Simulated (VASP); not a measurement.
# BP (P1) in VASP: a series of runs

The runs below take BP through single point, with r2SCAN.

Everything below comes from runs of VASP 6.6.1. Logs are shortened: lines on timing, memory, paths and dates and some standing lists are left out, and cuts for length are marked.

## 1. The cell of the first run

The typed cell holds 16 atoms: a = 6.096 Å, b = 6.096 Å, c = 6.096 Å, α = 60.00°, β = 60.00°, γ = 60.00°.

## 2. Single point, r2SCAN

POSCAR

```
BP
1.0
    0.0000000000      4.3108489554      4.3108489554
    4.3108489554      0.0000000000      4.3108489554
    4.3108489554      4.3108489554      0.0000000000
B P
8 8
Direct
   -0.0554329327      0.0066914894      0.0197585211
    0.0093672964      0.0050416983      0.5163978193
   -0.0027228975      0.4877449945      0.0048814051
    0.0201430161      0.5029919912      0.4842495113
    0.4718311917      0.0197965646      0.0144688438
    0.5364275167     -0.0369790270      0.4992448175
    0.5110144250      0.4805294784      0.0102441539
    0.4728560479      0.4728964111      0.5072469536
    0.2517351017      0.2355830628      0.2743487448
    0.2524737033      0.2591280770      0.7404645890
    0.2449239143      0.7521815386      0.2623995904
    0.2628838337      0.7394412407      0.7409460487
    0.7624406547      0.2679849171      0.2296110372
    0.7577369409      0.2555945503      0.7357512483
    0.7375222451      0.7673957112      0.2587244442
    0.7430277732      0.7440804661      0.7380380368
```

INCAR.step1

```
SYSTEM = BP
PREC     = Accurate       ! precision mode
ENCUT    = 520            ! plane-wave cutoff, eV
ISMEAR   = -1             ! smearing method
SIGMA    = 0.069          ! smearing width, eV
LREAL    = Auto         
LASPH    = .True.         ! aspherical terms in the spheres
NELM     = 100            ! most SCF steps
NBANDS   = 46             ! bands
GGA      = PE             ! functional
ALGO     = Normal         ! electronic algorithm
EDIFF    = 1E-4           ! SCF threshold, eV
LWAVE    = .True.         ! write WAVECAR
LCHARG   = .False.        ! write CHGCAR
```

INCAR.step2

```
SYSTEM = BP
PREC     = Accurate       ! precision mode
ENCUT    = 520            ! plane-wave cutoff, eV
EDIFF    = 1E-6           ! SCF threshold, eV
ISMEAR   = -1             ! smearing method
SIGMA    = 0.069          ! smearing width, eV
LREAL    = Auto         
LASPH    = .True.         ! aspherical terms in the spheres
NELM     = 100            ! most SCF steps
ALGO     = Normal         ! electronic algorithm
ISIF     = 2              ! what is computed and relaxed
LWAVE    = .False.        ! write WAVECAR
LCHARG   = .False.        ! write CHGCAR
METAGGA  = R2SCAN         ! meta-GGA
LMIXTAU  = .True.       
NBANDS   = 46             ! bands
ISTART   = 1
```

KPOINTS

```
regular mesh
0
Gamma
  4 4 4
  0 0 0
```

Potentials or basis: VASP PAW PBE potentials, release 64 (B, P).

Started as:

```bash
> cat potpaw_PBE.64/B/POTCAR potpaw_PBE.64/P/POTCAR > POTCAR
> cp INCAR.step1 INCAR
> mpirun -np 1 vasp_std > vasp.out
> cp INCAR.step2 INCAR
> mpirun -np 1 vasp_std > vasp.out
```

OUTCAR:

```text
SYSTEM = BP
   PREC = Accurate
   ENCUT = 520
   EDIFF = 1E-6
   ISMEAR = -1
   LREAL = Auto
   LASPH = .True.
   NELM = 100
   ISIF = 2
   METAGGA = R2SCAN
   ISTART = 1

 ion  position               nearest neighbor table
   1  0.945  0.007  0.020-  15 1.93  14 2.05  13 2.06  11 2.35  12 2.37  10 2.42
   2  0.009  0.005  0.516-  14 2.03   9 2.04  12 2.07  11 2.19  16 2.29  13 2.30
   3  0.997  0.488  0.005-  13 1.96  10 2.13  12 2.23  16 2.25   9 2.26  15 2.30
   4  0.020  0.503  0.484-  11 2.05   9 2.07  10 2.11  16 2.14  14 2.20  15 2.20
   5  0.472  0.020  0.014-   9 2.06  10 2.13  11 2.14  15 2.20  14 2.26  16 2.38
   6  0.536  0.963  0.499-  15 1.89  16 1.92  12 2.15   9 2.21  13 2.30  10 2.32
   7  0.511  0.481  0.010-  13 2.04  16 2.14  14 2.16   9 2.18  12 2.23  11 2.26
   8  0.473  0.473  0.507-  10 1.87  11 2.06  13 2.11  12 2.17  14 2.23  15 2.42
   9  0.252  0.236  0.274-   2 2.04   5 2.06   4 2.07   7 2.18   6 2.21   3 2.26  15 2.91  14 2.92
                            10 2.92  12 2.94
  10  0.252  0.259  0.740-   8 1.87   4 2.11   3 2.13   5 2.13   6 2.32   1 2.42   9 2.92
  11  0.245  0.752  0.262-   4 2.05   8 2.06   5 2.14   2 2.19   7 2.26   1 2.35  12 2.93
  12  0.263  0.739  0.741-   2 2.07   6 2.15   8 2.17   3 2.23   7 2.23   1 2.37  15 2.92  16 2.93
                            11 2.93   9 2.94
  13  0.762  0.268  0.230-   3 1.96   7 2.04   1 2.06   8 2.11   6 2.30   2 2.30  16 2.96
  14  0.758  0.256  0.736-   2 2.03   1 2.05   7 2.16   4 2.20   8 2.23   5 2.26   9 2.92  16 2.94

  15  0.738  0.767  0.259-   6 1.89   1 1.93   4 2.20   5 2.20   3 2.30   8 2.42  16 2.87   9 2.91
                            12 2.92
  16  0.743  0.744  0.738-   6 1.92   4 2.14   7 2.14   3 2.25   2 2.29   5 2.38  15 2.87  12 2.93
                            14 2.94  13 2.96

  LATTYP: Found a face centered cubic cell.
 ALAT       =     8.6216979108

  Lattice vectors:

 A1 = (   0.0000000000,   4.3108489554,   4.3108489554)
 A2 = (   4.3108489554,   0.0000000000,   4.3108489554)
 A3 = (   4.3108489554,   4.3108489554,   0.0000000000)

Analysis of symmetry for initial positions (statically):
=====================================================================
 Subroutine PRICEL returns:
 Original cell was already a primitive cell.

 Routine SETGRP: Setting up the symmetry group for a
 face centered cubic supercell.

 Subroutine GETGRP returns: Found  1 space group operations
 (whereof  1 operations were pure point group operations)
 out of a pool of 48 trial point group operations.

The static configuration has the point symmetry C_1 .

Analysis of symmetry for dynamics (positions and initial velocities):
=====================================================================
 Subroutine PRICEL returns:
 Original cell was already a primitive cell.

[... 147 lines left out ...]
   NUPDOWN=      -1.0000    fix difference up-down
   EMIN   =  10.00;   EMAX   =-10.00  energy-range for DOS
   EFERMI =   0.00;   METHOD = LEGACY
   ISMEAR =    -1;   SIGMA  =   0.07  broadening in eV -4-tet -1-fermi 0-gaus
   EFERMI_NEDOS =   21; number of points for ismear=-14 and -15
   IALGO  =     38    algorithm
   IMIX   =      4    mixing-type and parameters
     AMIX     =   0.40;   BMIX     =  1.00
     AMIX_MAG =   1.60;   BMIX_MAG =  1.00
  volume/ion in A,a.u.               =      10.01        67.58
  Fermi-wavevector in a.u.,A,eV,Ry     =   1.205671  2.278387 19.777996  1.453642
  Thomas-Fermi vector in A             =   2.341360
   LORBIT       =      0    0 simple, 1 ext, 2 COOP (PROOUT), +10 PAW based schemes
   METAGGA = R2SCAN    functional components
   LHFCALC =     F    Hartree Fock is set to
   AEXX    =    0.0000 exact exchange contribution
   IVDW    =     0    specifies the selected vdW correction
   LEPSILON=     F    determine dielectric tensor
   LRPA    =     F    only Hartree local field effects (RPA)
 non-spin polarized calculation
  energy-cutoff  :      520.00
  volume of cell :      160.22
 maximum number of plane-waves:      4338
 NGX is ok and might be reduce to    48
   NGX = 23   NGY = 23   NGZ = 23

 number of electron      64.0000000 magnetization

 Free energy of the ion-electron system (eV)
  ---------------------------------------------------
  ext. energy  EPLUGINS =         0.00000000
  ---------------------------------------------------
  free energy    TOTEN  =      -118.12366613 eV

  energy without entropy =     -118.01752316  energy(sigma->0) =     -118.07059464

 E-fermi :   9.7181     XC(G=0): -12.6633

 val. band max:        9.7171613196   @ k =   0.5000   0.5000   0.0000
 cond. band min:       9.7292899226   @ k =   0.0000   0.2500   0.0000
 fundamental gap:      0.0121286029
 Fermi energy:         9.7181348370

 k-point     1 :       0.0000    0.0000    0.0000
  band No.  band energies     occupation
      1      -8.2327      2.00000
      2      -3.8350      2.00000
      3      -3.5794      2.00000
      4      -3.5507      2.00000
      5      -3.4034      2.00000
      6      -1.9420      2.00000
[... 1117 lines left out ...]
     43      14.5358      0.00000
     44      14.8914      0.00000

 [... further k-points ...]

 [bands above 44 left out]

------------------------ aborting loop because EDIFF is reached ----------------------------------------

  FORCE on cell =-STRESS in cart. coord.  units (eV):
  Direction    XX          YY          ZZ          XY          YZ          ZX
  --------------------------------------------------------------------------------------
  -------------------------------------------------------------------------------------
  Total        3.7828993      5.8125431      8.5282695      0.0144547      0.2338639     -0.1052701
  in kB       37.8283104     58.1243832     85.2811571      0.1445448      2.3385971     -1.0526819
  external PRESSURE =      60.4112836 kB  Pullay stress =       0.0000000 kB

 VOLUME and BASIS-vectors are now :
 -----------------------------------------------------------------------------
  energy-cutoff  :      520.00
  volume of cell :      160.22
      direct lattice vectors                 reciprocal lattice vectors
     0.000000000  4.310848955  4.310848955    -0.115986434  0.115986434  0.115986434
     4.310848955  0.000000000  4.310848955     0.115986434 -0.115986434  0.115986434
     4.310848955  4.310848955  0.000000000     0.115986434  0.115986434 -0.115986434

 POSITION                                       TOTAL-FORCE (eV/Angst)
 -----------------------------------------------------------------------------------
      0.11402      4.15706      4.10073        -0.102636      0.274598      0.855839
      2.24785      2.26649      0.06211        -0.421371      0.237638     -0.181886
      2.12364      4.32015      6.40171        -0.199591     -0.008062      0.417715
      4.25585      2.17436      2.25516         0.328080     -0.171141     -0.724781
      0.14771      2.09637      2.11933        -0.354387     -0.036299     -0.556950
      6.30361      4.46463      6.46390         1.243237     -0.625015     -1.086731
[... 8 lines left out ...]
      4.42345      4.29467      6.48747        -1.826588     -0.748393      0.495119
      6.38919      6.38465      6.41070         0.439224      1.075291      0.320624
 -----------------------------------------------------------------------------------
    total drift:                               -0.002755     -0.000529     -0.002369

  FREE ENERGIE OF THE ION-ELECTRON SYSTEM (eV)
  ---------------------------------------------------
  free  energy   TOTEN  =      -118.1236661265 eV

  energy  without entropy=     -118.0175231619  energy(sigma->0) =     -118.07059464
```

OSZICAR.step1:

```text
N       E                     dE             d eps       ncg     rms          rms(c)
DAV:   1     0.181095886468E+03    0.18110E+03   -0.28484E+04  3312   0.126E+03
DAV:   2    -0.731435337190E+02   -0.25424E+03   -0.23843E+03  4112   0.212E+02
DAV:   3    -0.877468990233E+02   -0.14603E+02   -0.13907E+02  4184   0.452E+01
DAV:   4    -0.880278607450E+02   -0.28096E+00   -0.27747E+00  4050   0.655E+00
DAV:   5    -0.880333442905E+02   -0.54835E-02   -0.54765E-02  4002   0.785E-01    0.191E+01
DAV:   6    -0.856407273482E+02    0.23926E+01   -0.55463E+00  3874   0.811E+00    0.103E+01
DAV:   7    -0.855775852011E+02    0.63142E-01   -0.10659E+00  4138   0.374E+00    0.383E+00
DAV:   8    -0.855714938696E+02    0.60913E-02   -0.71336E-02  3900   0.107E+00    0.126E+00
DAV:   9    -0.855725811643E+02   -0.10873E-02   -0.50346E-03  3984   0.316E-01    0.366E-01
DAV:  10    -0.855727400944E+02   -0.15893E-03   -0.74237E-04  3826   0.119E-01    0.136E-01
DAV:  11    -0.855727808473E+02   -0.40753E-04   -0.12528E-04  2250   0.498E-02
   1 F= -.85572781E+02 E0= -.85516880E+02  d E =-.111802E+00
```

Wall time 41 min (1 thread of Intel Xeon 8259CL, shared host); peak memory 0.43 GiB.

Results:

```
Free energy            : -118.1237 eV
Pressure               : 6.0 GPa
Largest force          : 2.035 eV/Å
Band gap on the k mesh : zero (bands 32 and 33 overlap by 0.98 eV)
```

Forces in eV/Å, atoms in the order of the input:
```
B   -0.103  0.275  0.856
B   -0.421  0.238 -0.182
B   -0.200 -0.008  0.418
B    0.328 -0.171 -0.725
B   -0.354 -0.036 -0.557
B    1.243 -0.625 -1.087
B    0.066 -0.642  0.574
B    0.141  0.177  1.296
P   -0.222 -0.284  0.798
P    0.391  0.796 -0.954
P   -0.033 -0.232  0.411
P    0.368  0.151 -1.000
P    0.087 -0.127 -0.001
P    0.096  0.163 -0.663
P   -1.827 -0.748  0.495
P    0.439  1.075  0.321
```

Stress tensor (GPa, compression positive):
```
 3.78  0.01 -0.11
 0.01  5.81  0.23
-0.11  0.23  8.53
```

Caveat: the cell stands under pressure; the atoms stand as in a frame of molecular dynamics; the PAW data sets were made with another functional, which shifts forces and pressure a little.

## 3. Single point, r2SCAN

POSCAR

```
BP
1.0
    0.0000000000      4.3108489554      4.3108489554
    4.3108489554      0.0000000000      4.3108489554
    4.3108489554      4.3108489554      0.0000000000
B P
8 8
Direct
   -0.0827110863      0.0306665813      0.0223141662
    0.0280245263     -0.0101663270      0.5335096460
    0.0105546496      0.4860301351     -0.0076371268
    0.0112253991      0.5021660518      0.4875503693
    0.4370942985      0.0196036792      0.0336373419
    0.5030441851     -0.0556814916      0.5324866456
    0.5187514161      0.4881933980     -0.0046893315
    0.4782460535      0.4718853574      0.4909006374
    0.2605026322      0.2272110459      0.2902158050
    0.2511378875      0.2562315478      0.7478562885
    0.2407216098      0.7599351158      0.2700819518
    0.2670344083      0.7205116746      0.7446064646
    0.7726587117      0.2883742884      0.2088500454
    0.7611732710      0.2562492937      0.7276297621
    0.7354549029      0.7807536369      0.2443307596
    0.7447406609      0.7342225471      0.7356913993
```

INCAR.step1

```
PREC = Accurate
ENCUT = 520
ISMEAR = -1
SIGMA = 0.069
LREAL = Auto
LASPH = True
NELM = 100
NBANDS = 46
GGA = PE
ALGO = Normal
EDIFF = 1E-4
LWAVE = True
LCHARG = False
```

INCAR.step2

```
PREC = Accurate
ENCUT = 520
EDIFF = 1E-7
ISMEAR = -1
SIGMA = 0.069
LREAL = Auto
LASPH = True
NELM = 100
ALGO = Normal
ISIF = 2
LWAVE = False
LCHARG = False
METAGGA = R2SCAN
LMIXTAU = True
NBANDS = 46
ISTART = 1
```

KPOINTS

```
regular mesh
0
Gamma
  4 4 4
```

Potentials or basis: VASP PAW PBE potentials, release 64 (B, P).

Started as:

```bash
> cat potpaw_PBE.64/B/POTCAR potpaw_PBE.64/P/POTCAR > POTCAR
> cp INCAR.step1 INCAR
> mpirun -np 1 vasp_std > vasp.out
> cp INCAR.step2 INCAR
> mpirun -np 1 vasp_std > vasp.out
```

Wall time 37 min (1 thread of Intel Xeon 8259CL, shared host); peak memory 0.43 GiB.

It converged, with:

| Quantity | Value |
| --- | --- |
| Free energy | -118.4889 eV |
| Pressure | 9.4 GPa |
| Largest force | 1.181 eV/Å |
| Band gap on the k mesh | zero (bands 32 and 33 overlap by 0.67 eV) |

Forces on the atoms (eV/Å):
```
B    0.372  0.392  0.942
B   -0.443 -0.573 -0.498
B    0.263 -0.255  0.791
B    0.324 -0.539 -0.550
B   -0.285  0.187  0.104
B    0.292 -0.953 -0.222
B    0.011 -0.233 -0.041
B   -0.101  0.474  0.255
P   -0.087  0.019  0.818
P   -0.413  0.831 -0.305
P   -0.023 -0.162 -0.133
P    0.131  0.444 -1.087
P    0.496 -0.047 -0.555
P    0.030  0.091 -0.173
P   -0.756 -0.389  0.180
P    0.188  0.711  0.473
```

Stress tensor (GPa, compression positive):
```
 3.92  0.07  0.06
 0.07  9.72  1.13
 0.06  1.13 14.57
```

Levels at points of the mesh, in eV from the Fermi level:
```
           k point  band 28  band 29  band 30  band 31  band 32  band 33  band 34  band 35  band 36  band 37
(0.00, 0.00, 0.00)    -0.38    -0.29    -0.06     0.11     0.42     0.60     0.83     1.20     1.33     1.57
(0.50, 0.00, 0.00)    -2.62    -1.42    -0.61    -0.53    -0.22     0.00     0.16     0.32     0.67     1.00
(0.00, 0.50, 0.00)    -2.34    -1.15    -0.67    -0.50    -0.40    -0.02     0.08     0.23     0.52     1.07
(0.00, 0.00, 0.50)    -2.18    -1.20    -0.92    -0.42    -0.36    -0.04     0.14     0.21     0.86     0.94
(0.50, 0.50, 0.50)    -2.57    -1.17    -0.66    -0.55    -0.42    -0.07     0.07     0.29     0.70     1.04
(0.50, 0.50, 0.00)    -2.30    -1.40    -0.90    -0.76    -0.50    -0.21     0.31     1.58     2.01     2.25
(0.00, 0.50, 0.50)    -1.88    -1.58    -0.92    -0.82    -0.73    -0.25     0.38     1.63     1.78     2.04
(0.50, 0.00, 0.50)    -2.05    -1.54    -1.15    -0.78    -0.69    -0.24     0.69     1.40     1.99     2.23
```

Caveat: the cell stands under pressure; the atoms stand as in a frame of molecular dynamics; semilocal functionals underestimate gaps, so a narrow gap can read as zero; the PAW data sets were made with another functional, which shifts forces and pressure a little.

## 4. Single point, r2SCAN

POSCAR

```
BP
1.0
    0.0000000000      4.3108489554      4.3108489554
    4.3108489554      0.0000000000      4.3108489554
    4.3108489554      4.3108489554      0.0000000000
B P
8 8
Direct
   -0.0816784591      0.0680781217      0.0182415345
    0.0308127242     -0.0318849028      0.5376560450
    0.0214937941      0.5124202965     -0.0323083693
   -0.0279066841      0.5066560027      0.4958263493
    0.4225168914      0.0120798712      0.0450599179
    0.4354693285     -0.0423115033      0.5588693839
    0.5175654548      0.5000832834     -0.0208484456
    0.5051056120      0.4720132904      0.4744350872
    0.2750148549      0.2270929717      0.2956817818
    0.2554053764      0.2381424194      0.7629893866
    0.2342487548      0.7664165537      0.2767995382
    0.2652651512      0.6919219464      0.7612990003
    0.7740318750      0.3080039486      0.1976869310
    0.7631173196      0.2543263546      0.7223940185
    0.7400793981      0.7900352193      0.2180764183
    0.7544786499      0.7250605466      0.7382238471
```

INCAR.step1

```
PREC     = Accurate       # precision mode
ENCUT    = 520            # plane-wave cutoff, eV
ISMEAR   = -1             # smearing method
SIGMA    = 0.069          # smearing width, eV
LREAL    = Auto         
LASPH    = True           # aspherical terms in the spheres
NELM     = 80             # most SCF steps
NBANDS   = 46             # bands
GGA      = PE             # functional
ALGO     = Normal         # electronic algorithm
EDIFF    = 1E-4           # SCF threshold, eV
LWAVE    = True           # write WAVECAR
LCHARG   = False          # write CHGCAR
```

INCAR.step2

```
PREC     = Accurate       # precision mode
ENCUT    = 520            # plane-wave cutoff, eV
EDIFF    = 1E-6           # SCF threshold, eV
ISMEAR   = -1             # smearing method
SIGMA    = 0.069          # smearing width, eV
LREAL    = Auto         
LASPH    = True           # aspherical terms in the spheres
NELM     = 80             # most SCF steps
ALGO     = Normal         # electronic algorithm
ISIF     = 2              # what is computed and relaxed
LWAVE    = False          # write WAVECAR
LCHARG   = False          # write CHGCAR
METAGGA  = R2SCAN         # meta-GGA
LMIXTAU  = True         
NBANDS   = 46             # bands
ISTART   = 1
```

KPOINTS is that of step 3.

Started as:

```bash
> cat potpaw_PBE.64/B/POTCAR potpaw_PBE.64/P/POTCAR > POTCAR
> cp INCAR.step1 INCAR
> mpirun -np 1 vasp_std > vasp.out
> cp INCAR.step2 INCAR
> mpirun -np 1 vasp_std > vasp.out
```

Run time: 33 min. Hardware: 1 thread of Intel Xeon 8259CL, shared host; peak memory 0.42 GiB.

It converged, with:

- Free energy: -118.4939 eV
- Pressure: 11.2 GPa
- Largest force: 2.472 eV/Å
- Band gap on the k mesh: zero (bands 32 and 33 overlap by 0.66 eV)

Forces on the atoms (eV/Å):
```
B   -0.709  0.364 -0.898
B    0.376 -0.844 -0.234
B    1.039 -1.203 -1.892
B   -0.647 -0.846  0.343
B    0.315  0.683  1.292
B    0.275  0.860  1.200
B    0.192  0.627 -0.901
B    0.679  0.161 -1.217
P   -0.014 -1.073  0.499
P   -1.356  0.551 -0.154
P   -0.232  0.124 -1.033
P   -0.582  0.685  1.103
P    0.965  0.252  0.501
P   -0.642 -0.007  0.155
P    0.345  0.476  0.834
P   -0.005 -0.811  0.401
```

Stress tensor (GPa, compression positive):
```
 8.27 -0.22  1.08
-0.22 10.80 -0.41
 1.08 -0.41 14.48
```

Levels at points of the mesh, in eV from the Fermi level:
| k point | band 30 | band 31 | band 32 | band 33 | band 34 | band 35 |
| --- | --- | --- | --- | --- | --- | --- |
| (0.00, 0.00, 0.00) | -0.16 | 0.11 | 0.44 | 0.53 | 0.97 | 1.07 |
| (0.50, 0.00, 0.00) | -1.03 | -0.67 | -0.29 | -0.04 | 0.30 | 0.36 |
| (0.00, 0.50, 0.00) | -0.91 | -0.57 | -0.22 | -0.11 | 0.11 | 0.30 |
| (0.00, 0.00, 0.50) | -1.17 | -0.48 | -0.25 | -0.12 | -0.03 | 0.16 |
| (0.50, 0.50, 0.50) | -1.27 | -0.57 | -0.35 | -0.20 | 0.09 | 0.73 |
| (0.50, 0.50, 0.00) | -1.09 | -0.93 | -0.36 | -0.08 | 0.59 | 1.37 |
| (0.00, 0.50, 0.50) | -1.13 | -0.72 | -0.57 | -0.16 | 0.36 | 1.33 |
| (0.50, 0.00, 0.50) | -1.13 | -0.84 | -0.53 | -0.22 | 0.82 | 1.14 |

Caveat: the cell stands under pressure; the atoms stand as in a frame of molecular dynamics; semilocal functionals underestimate gaps, so a narrow gap can read as zero; the PAW data sets were made with another functional, which shifts forces and pressure a little.

## 5. Overview

```tsv
cell	gap on the mesh (eV)	pressure (GPa)	largest force (eV/Å)
as given, atomic positions A	none	6.0	2.04
as given, atomic positions B	none	9.4	1.18
as given, atomic positions C	none	11.2	2.47
```

Alike in all rows: task single point; level r2SCAN; potentials or basis VASP PAW PBE potentials, release 64 (B, P); no spin polarisation; k mesh 4 × 4 × 4; cutoff (eV) 520; smearing fermi-dirac 0.069 eV.

Caveats: the cell stands under pressure; the atoms stand as in a frame of molecular dynamics; the PAW data sets were made with another functional, which shifts forces and pressure a little; semilocal functionals underestimate gaps, so a narrow gap can read as zero (at least some runs).

Total energies depend on the potentials used, so only differences within one code and one set of settings carry meaning.
